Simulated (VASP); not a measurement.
# SnO2 (rutile type) (P4_2/mnm) in VASP: notebook, part 3 of 3

VASP 6.6.1. The steps go on from the part before.

**5. Single point, r2SCAN (8.70 Å³/atom)**

This run uses another cell than the first one, of 8.70 Å³/atom.

Input file POSCAR:

```
SnO2
1.0
    4.1544795227      0.0000000000      0.0000000000
    0.0000000000      4.1544795227      0.0000000000
    0.0000000000      0.0000000000      3.0252202186
Sn O
2 4
Direct
    0.0000000000      0.0000000000      0.0000000000
    0.5000000000      0.5000000000      0.5000000000
    0.3076595518      0.3076595518      0.0000000000
    0.6923404482      0.6923404482      0.0000000000
    0.8076595518      0.1923404482      0.5000000000
    0.1923404482      0.8076595518      0.5000000000
```

Input file INCAR.step1:

```
  PREC = Accurate
  ENCUT = 520
  ISMEAR = -1
  SIGMA = 0.05
  LREAL = F
  LASPH = T
  NELM = 100
  NBANDS = 35
  GGA = PE
  ALGO = Normal
  EDIFF = 1E-4
  LWAVE = T
  LCHARG = F
```

Input file INCAR.step2:

```
  PREC = Accurate
  ENCUT = 520
  EDIFF = 1E-6
  ISMEAR = -1
  SIGMA = 0.05
  LREAL = F
  LASPH = T
  NELM = 100
  ALGO = Normal
  ISIF = 2
  LWAVE = F
  LCHARG = T
  METAGGA = R2SCAN
  LMIXTAU = T
  LELF = T
  LVHAR = T
  NBANDS = 35
  ISTART = 1
```

Input file KPOINTS:

```
regular mesh
0
Gamma
  7 7 10
```

Run with:

```
$ cat potpaw_PBE.64/Sn_d/POTCAR potpaw_PBE.64/O/POTCAR > POTCAR
$ cp INCAR.step1 INCAR
$ mpirun -np 1 vasp_std > vasp.out
$ cp INCAR.step2 INCAR
$ mpirun -np 1 vasp_std > vasp.out
```

Wall time 1.9 min (1 thread of Intel Xeon 6975P-C (Granite Rapids), shared host); peak memory 0.22 GiB.

It converged, with:

| Quantity | Value |
| --- | --- |
| Free energy | -77.5672 eV |
| Pressure | 147.0 GPa |
| Largest force | 0.055 eV/Å |
| Band gap on the k mesh | 5.89 eV (least direct gap 6.22 eV) |

Forces on the atoms (eV/Å):
```
Sn   0.000  0.000  0.000
Sn   0.000  0.000  0.000
O   -0.039 -0.039  0.000
O    0.039  0.039  0.000
O   -0.039  0.039  0.000
O    0.039 -0.039  0.000
```

Stress tensor (GPa, compression positive):
```
146.42   0.00   0.00
  0.00 146.42   0.00
  0.00   0.00 148.09
```

Levels at points of the mesh, in eV from the valence-band top:
```
           k point  band 23  band 24  band 25  band 26  band 27  band 28  band 29  band 30
(0.00, 0.00, 0.00)    -1.23    -1.21    -1.21    -0.33     5.89     8.13     8.13     8.55
(0.00, 0.00, 0.50)    -2.67    -2.67    -2.01    -2.01    11.24    11.24    12.80    12.80
```

Caveat: the cell stands under pressure; the PAW data sets were made with another functional, which shifts forces and pressure a little; spin-orbit coupling is left out, which moves the levels of the heavy elements. A k mesh can miss the band edges.

**6. Single point, r2SCAN**

This run uses another cell than the first one, of 9.67 Å³/atom.

Input file POSCAR:

```
SnO2
1.0
    4.3489726635      0.0000000000      0.0000000000
    0.0000000000      4.3489726635      0.0000000000
    0.0000000000      0.0000000000      3.0674279789
Sn O
2 4
Direct
    0.0000000000      0.0000000000      0.0000000000
    0.5000000000      0.5000000000      0.5000000000
    0.3055562469      0.3055562469      0.0000000000
    0.6944437531      0.6944437531      0.0000000000
    0.8055562469      0.1944437531      0.5000000000
    0.1944437531      0.8055562469      0.5000000000
```

INCAR.step1 is that of step 5.

Changes to INCAR.step2 since step 5:

```diff
@@ -11,7 +11,5 @@
   LWAVE = F
-  LCHARG = T
+  LCHARG = F
   METAGGA = R2SCAN
   LMIXTAU = T
-  LELF = T
-  LVHAR = T
   NBANDS = 35
```

KPOINTS is that of step 5.

Potentials or basis: VASP PAW PBE potentials, release 64 (Sn_d, O).

Run with:

```
$ cat potpaw_PBE.64/Sn_d/POTCAR potpaw_PBE.64/O/POTCAR > POTCAR
$ cp INCAR.step1 INCAR
$ mpirun -np 1 vasp_std > vasp.out
$ cp INCAR.step2 INCAR
$ mpirun -np 1 vasp_std > vasp.out
```

OUTCAR:

```text
PREC = Accurate
   ENCUT = 520
   EDIFF = 1E-6
   ISMEAR = -1
   LREAL = F
   LASPH = T
   NELM = 100
   ISIF = 2
   METAGGA = R2SCAN
   ISTART = 1

 ion  position               nearest neighbor table
   1  0.000  0.000  0.000-   3 1.88   4 1.88   5 1.94   6 1.94   5 1.94   6 1.94   2 3.44   2 3.44
                             2 3.44   2 3.44   2 3.44   2 3.44   2 3.44   2 3.44
   2  0.500  0.500  0.500-   5 1.88   6 1.88   3 1.94   4 1.94   3 1.94   4 1.94   1 3.44   1 3.44
                             1 3.44   1 3.44   1 3.44   1 3.44   1 3.44   1 3.44
   3  0.306  0.306  0.000-   1 1.88   2 1.94   2 1.94
   4  0.694  0.694  0.000-   1 1.88   2 1.94   2 1.94
   5  0.806  0.194  0.500-   2 1.88   1 1.94   1 1.94
   6  0.194  0.806  0.500-   2 1.88   1 1.94   1 1.94

  LATTYP: Found a simple tetragonal cell.
 ALAT       =     4.3489726635
 C/A-ratio  =     0.7053224327

  Lattice vectors:

 A1 = (   4.3489726635,   0.0000000000,   0.0000000000)
 A2 = (   0.0000000000,   4.3489726635,   0.0000000000)
 A3 = (   0.0000000000,   0.0000000000,   3.0674279789)

[... 183 lines left out ...]
 E-fermi :   9.3645     XC(G=0): -13.3225

 val. band max:        8.3907180472   @ k =   0.0000   0.0000   0.0000
 cond. band min:      13.0838465912   @ k =   0.0000   0.0000   0.0000
 fundamental gap:      4.6931285440
 Fermi energy:         9.3645016054

 k-point     1 :       0.0000    0.0000    0.0000
  band No.  band energies     occupation
      1     -14.0018      2.00000
      2     -13.3463      2.00000
      3     -11.8931      2.00000
      4     -11.5625      2.00000
      5     -11.5625      2.00000
      6     -11.5222      2.00000
[... 901 lines left out ...]
     34      23.3758      0.00000
     35      23.5363      0.00000

 [... further k-points ...]

------------------------ aborting loop because EDIFF is reached ----------------------------------------

  FORCE on cell =-STRESS in cart. coord.  units (eV):
  Direction    XX          YY          ZZ          XY          YZ          ZX
  --------------------------------------------------------------------------------------
  -------------------------------------------------------------------------------------
  Total       28.9494331     28.9494331     29.2282175      0.0000000      0.0000000      0.0000000
  in kB      799.4713694    799.4713694    807.1703164      0.0000000      0.0000000      0.0000000
  external PRESSURE =     802.0376850 kB  Pullay stress =       0.0000000 kB

 VOLUME and BASIS-vectors are now :
 -----------------------------------------------------------------------------
  energy-cutoff  :      520.00
  volume of cell :       58.02
      direct lattice vectors                 reciprocal lattice vectors
     4.348972663  0.000000000  0.000000000     0.229939362  0.000000000  0.000000000
     0.000000000  4.348972663  0.000000000     0.000000000  0.229939362  0.000000000
     0.000000000  0.000000000  3.067427979     0.000000000  0.000000000  0.326006024

 POSITION                                       TOTAL-FORCE (eV/Angst)
 -----------------------------------------------------------------------------------
      0.00000      0.00000      0.00000        -0.000000      0.000000     -0.000000
      2.17449      2.17449      1.53371        -0.000000      0.000000     -0.000000
      1.32886      1.32886      0.00000        -0.012725     -0.012725      0.000000
      3.02012      3.02012      0.00000         0.012725      0.012725     -0.000000
      3.50334      0.84563      1.53371        -0.012725      0.012725     -0.000000
      0.84563      3.50334      1.53371         0.012725     -0.012725     -0.000000
 -----------------------------------------------------------------------------------
    total drift:                                0.000000     -0.000000     -0.000000

  FREE ENERGIE OF THE ION-ELECTRON SYSTEM (eV)
  ---------------------------------------------------
  free  energy   TOTEN  =       -81.5984659944 eV

  energy  without entropy=      -81.5984659944  energy(sigma->0) =      -81.59846599
```

It took 1.8 min on 1 thread of Intel Xeon 6975P-C (Granite Rapids), shared host; peak memory 0.23 GiB.

Results:

```yaml
Free_energy: -81.5985 eV
Pressure: 80.2 GPa
Largest_force: 0.018 eV/Å
Band_gap_on_the_k_mesh: 4.69 eV
```

Forces on the atoms (eV/Å):
```
Sn   0.000  0.000  0.000
Sn   0.000  0.000  0.000
O   -0.013 -0.013  0.000
O    0.013  0.013  0.000
O   -0.013  0.013  0.000
O    0.013 -0.013  0.000
```

Stress tensor (GPa, compression positive):
```
79.95  0.00  0.00
 0.00 79.95  0.00
 0.00  0.00 80.72
```

Levels at points of the mesh, in eV from the valence-band top:
```tsv
k point	band 24	band 25	band 26	band 27	band 28	band 29
(0.00, 0.00, 0.00)	-0.90	-0.90	0.00	4.69	8.04	8.04
(0.00, 0.00, 0.50)	-2.31	-1.56	-1.56	9.95	9.95	12.32
```

Caveat: the cell stands under pressure; the PAW data sets were made with another functional, which shifts forces and pressure a little; spin-orbit coupling is left out, which moves the levels of the heavy elements.

**7. Summary**

| cell | gap on the mesh (eV) | pressure (GPa) | largest force (eV/Å) |
| --- | --- | --- | --- |
| a = 3.864, b = 3.864, c = 3.011 Å, 6 atoms, atomic positions A | 6.76 | 285.6 | 0.29 |
| a = 4.154, b = 4.154, c = 3.025 Å, 6 atoms, atomic positions B | 5.89 | 147.0 | 0.06 |
| a = 4.349, b = 4.349, c = 3.067 Å, 6 atoms, atomic positions C | 4.69 | 80.2 | 0.02 |

Alike in all rows: task single point; level r2SCAN; potentials or basis VASP PAW PBE potentials, release 64 (Sn_d, O); no spin polarisation; k mesh 7 × 7 × 10; cutoff (eV) 520; smearing fermi-dirac 0.05 eV.

Caveats: the PAW data sets were made with another functional, which shifts forces and pressure a little; spin-orbit coupling is left out, which moves the levels of the heavy elements; the cell stands under pressure (at least some runs); the stress differs along the axes, from 284 to 289 GPa (at least some runs).

Absolute energies hang on the potentials; compare differences alone.
